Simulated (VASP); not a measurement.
# Rh (Fm-3m) in VASP: relaxation of cell and atoms with PBE

Aim: the relaxation of cell and atoms of Rh with PBE.

All numbers are computed with VASP 6.6.1; they aren't measurements. Logs are shortened: lines on timing, memory, paths and dates and some standing lists are left out, and cuts for length are marked.

### 1 The cell of the first run

The structure is cubic, space group Fm-3m (No. 225). The conventional cell has a = 3.834 Å, b = 3.834 Å, c = 3.834 Å, α = 90.00°, β = 90.00°, γ = 90.00°. Rh (site symmetry m-3m) has 12 Rh at 2.71 Å within 3.6 Å.

### 2 Relaxation of cell and atoms, PBE

Input file INCAR:

```
  ALGO = Normal
  EDIFF = 1E-7
  EDIFFG = -0.002
  ENCUT = 500
  GGA = PE
  GGA_COMPAT = F
  IBRION = 2
  ISIF = 3
  ISMEAR = 0
  LASPH = T
  LCHARG = F
  LREAL = F
  LWAVE = F
  NELM = 120
  NELMIN = 4
  NSW = 100
  PREC = Accurate
  SIGMA = 0.1
```

Input file KPOINTS:

```
k-points
0
Gamma
  18 18 18
```

Input file POSCAR:

```
Rh
1.0
    0.0000000000      1.9170132759      1.9170132759
    1.9170132759      0.0000000000      1.9170132759
    1.9170132759      1.9170132759      0.0000000000
Rh
1
Direct
    0.0000000000      0.0000000000      0.0000000000
```

Potentials or basis: VASP PAW PBE potentials, release 64 (Rh_pv).

On the command line:

```bash
> cat potpaw_PBE.64/Rh_pv/POTCAR > POTCAR
> mpirun -np 1 vasp_std > vasp.out
```

OUTCAR:

```text
EDIFF = 1E-7
   EDIFFG = -0.002
   ENCUT = 500
   GGA = PE
   IBRION = 2
   ISIF = 3
   ISMEAR = 0
   LASPH = T
   LREAL = F
   NELM = 120
   NELMIN = 4
   NSW = 100
   PREC = Accurate

 ion  position               nearest neighbor table
   1  0.000  0.000  0.000-

  LATTYP: Found a face centered cubic cell.
 ALAT       =     3.8340265518

  Lattice vectors:

 A1 = (   0.0000000000,   1.9170132759,   1.9170132759)
 A2 = (   1.9170132759,   0.0000000000,   1.9170132759)
 A3 = (   1.9170132759,   1.9170132759,   0.0000000000)

Analysis of symmetry for initial positions (statically):
=====================================================================
 Subroutine PRICEL returns:
 Original cell was already a primitive cell.

 Routine SETGRP: Setting up the symmetry group for a
 face centered cubic supercell.

 Subroutine GETGRP returns: Found 48 space group operations
 (whereof 48 operations were pure point group operations)
 out of a pool of 48 trial point group operations.

The static configuration has the point symmetry O_h .

Analysis of symmetry for dynamics (positions and initial velocities):
=====================================================================
 Subroutine PRICEL returns:
 Original cell was already a primitive cell.

 Routine SETGRP: Setting up the symmetry group for a
 face centered cubic supercell.

 Subroutine GETGRP returns: Found 48 space group operations
 (whereof 48 operations were pure point group operations)
 out of a pool of 48 trial point group operations.

The dynamic configuration has the point symmetry O_h .

 Subroutine INISYM returns: Found 48 space group operations
 (whereof 48 operations are pure point group operations),
 and found     1 'primitive' translations

----------------------------------------------------------------------------------------

                                     Primitive cell

  volume of cell :      14.0898

  direct lattice vectors                    reciprocal lattice vectors
     0.000000000  1.917013276  1.917013276    -0.260822398  0.260822398  0.260822398
     1.917013276  0.000000000  1.917013276     0.260822398 -0.260822398  0.260822398
     1.917013276  1.917013276  0.000000000     0.260822398  0.260822398 -0.260822398

  length of vectors
     2.711066174  2.711066174  2.711066174     0.451757645  0.451757645  0.451757645

  position of ions in fractional coordinates (direct lattice)
     0.000000000  0.000000000  0.000000000

  ion indices of the primitive-cell ions
[... 94 lines left out ...]
     AMIX_MAG =   1.60;   BMIX_MAG =  1.00
  volume/ion in A,a.u.               =      14.09        95.08
  Fermi-wavevector in a.u.,A,eV,Ry     =   1.671617  3.158898 38.018809  2.794304
  Thomas-Fermi vector in A             =   2.756908
   LORBIT       =      0    0 simple, 1 ext, 2 COOP (PROOUT), +10 PAW based schemes
   GGA     = PE    functional components
   LHFCALC =     F    Hartree Fock is set to
   AEXX    =    0.0000 exact exchange contribution
   IVDW    =     0    specifies the selected vdW correction
   LEPSILON=     F    determine dielectric tensor
   LRPA    =     F    only Hartree local field effects (RPA)
 conjugate gradient relaxation of ions
 non-spin polarized calculation
 Gauss-broadening in eV      SIGMA  =   0.10
  energy-cutoff  :      500.00
  volume of cell :       14.09
 maximum number of plane-waves:       369
   NGX =  9   NGY =  9   NGZ =  9

--------------------------------------- Ionic step        1  -------------------------------------------

 number of electron      15.0000002 magnetization

 Free energy of the ion-electron system (eV)
  ---------------------------------------------------
  ext. energy  EPLUGINS =         0.00000000
  ---------------------------------------------------
  free energy    TOTEN  =        -7.26158376 eV

  energy without entropy =       -7.25437916  energy(sigma->0) =       -7.25798146

------------------------ aborting loop because EDIFF is reached ----------------------------------------

  FORCE on cell =-STRESS in cart. coord.  units (eV):
  Direction    XX          YY          ZZ          XY          YZ          ZX
  --------------------------------------------------------------------------------------
  -------------------------------------------------------------------------------------
  Total       -0.0637769     -0.0637769     -0.0637769      0.0000000      0.0000000      0.0000000
  in kB       -7.2521816     -7.2521816     -7.2521816      0.0000000      0.0000000      0.0000000
  external PRESSURE =      -7.2521816 kB  Pullay stress =       0.0000000 kB
[... 57 lines left out ...]
--------------------------------------- Ionic step        3  -------------------------------------------

 number of electron      15.0000003 magnetization

 Free energy of the ion-electron system (eV)
  ---------------------------------------------------
  ext. energy  EPLUGINS =         0.00000000
  ---------------------------------------------------
  free energy    TOTEN  =        -7.26167789 eV

  energy without entropy =       -7.25451044  energy(sigma->0) =       -7.25809417

 E-fermi :  11.5136     XC(G=0): -13.8936

 val. band max:       11.5133838439   @ k =   0.5000   0.3889   0.0556
 cond. band min:      11.5215085559   @ k =  -0.4444   0.3333   0.1667
 fundamental gap:      0.0081247120
 Fermi energy:        11.5135650798

 k-point     1 :       0.0000    0.0000    0.0000
  band No.  band energies     occupation
      1     -34.8368      2.00000
      2     -34.8368      2.00000
      3     -34.8368      2.00000
      4       3.7113      2.00000
      5       8.5321      2.00000
      6       8.5321      2.00000
      7       8.5321      2.00000
      8      10.5466      2.00000
      9      10.5466      2.00000
     10      27.5211      0.00000
     11      32.0945      0.00000
[... 309 lines left out ...]
 k-point    24 :      -0.2222    0.0556    0.0000
  band No.  band energies     occupation
      1     -35.1643      2.00000
      2     -34.9039      2.00000
      3     -34.8744      2.00000
      4       5.5202      2.00000
      5       8.1989      2.00000
      6       8.9115      2.00000
      7       8.9625      2.00000
      8      10.3650      2.00000
      9      11.0218      2.00000
     10      26.8179      0.00000
     11      29.1302      0.00000

 [... further k-points ...]

------------------------ aborting loop because EDIFF is reached ----------------------------------------

  FORCE on cell =-STRESS in cart. coord.  units (eV):
  Direction    XX          YY          ZZ          XY          YZ          ZX
  --------------------------------------------------------------------------------------
  -------------------------------------------------------------------------------------
  Total        0.0011823      0.0011823      0.0011823      0.0000000      0.0000000      0.0000000
  in kB        0.1348279      0.1348279      0.1348279      0.0000000      0.0000000      0.0000000
  external PRESSURE =       0.1348279 kB  Pullay stress =       0.0000000 kB
[... 16 lines left out ...]
  FREE ENERGIE OF THE ION-ELECTRON SYSTEM (eV)
  ---------------------------------------------------
  free  energy   TOTEN  =        -7.2616778915 eV

  energy  without entropy=       -7.2545104396  energy(sigma->0) =       -7.25809417

 reached required accuracy - stopping structural energy minimisation
```

CONTCAR:

```text
Rh
   1.00000000000000
     0.0000000000000000    1.9151535756806590    1.9151535756806590
     1.9151535756806590   -0.0000000000000000    1.9151535756806590
     1.9151535756806590    1.9151535756806590   -0.0000000000000000
  Rh
     1
Direct
     0.0000000000000000    0.0000000000000000    0.0000000000000000

  0.00000000E+00  0.00000000E+00  0.00000000E+00
```

Run time: 44 s. Hardware: 1 thread of Intel Xeon (Emerald Rapids), shared host; peak memory 0.15 GiB.

What came out:

* Free energy: -7.2617 eV
* Relaxed volume: 14.05 Å³/atom
* Relaxed cell: a = 2.708 Å, b = 2.708 Å, c = 2.708 Å, α = 60.00°, β = 60.00°, γ = 60.00°
* Space group after relaxing (to 0.1 Å): Fm-3m (No. 225)
* Energy gained by relaxing: 0.1 meV/atom
* Ionic steps: 3
* Pressure after relaxing: 0.0 GPa
* Band gap on the k mesh: zero (an odd number of electrons rules out a gap without spin polarisation)

Final structure:
```
CELL_PARAMETERS angstrom
0.00000 1.91515 1.91515
1.91515 0.00000 1.91515
1.91515 1.91515 0.00000
ATOMIC_POSITIONS crystal
Rh 0.00000 0.00000 0.00000
```
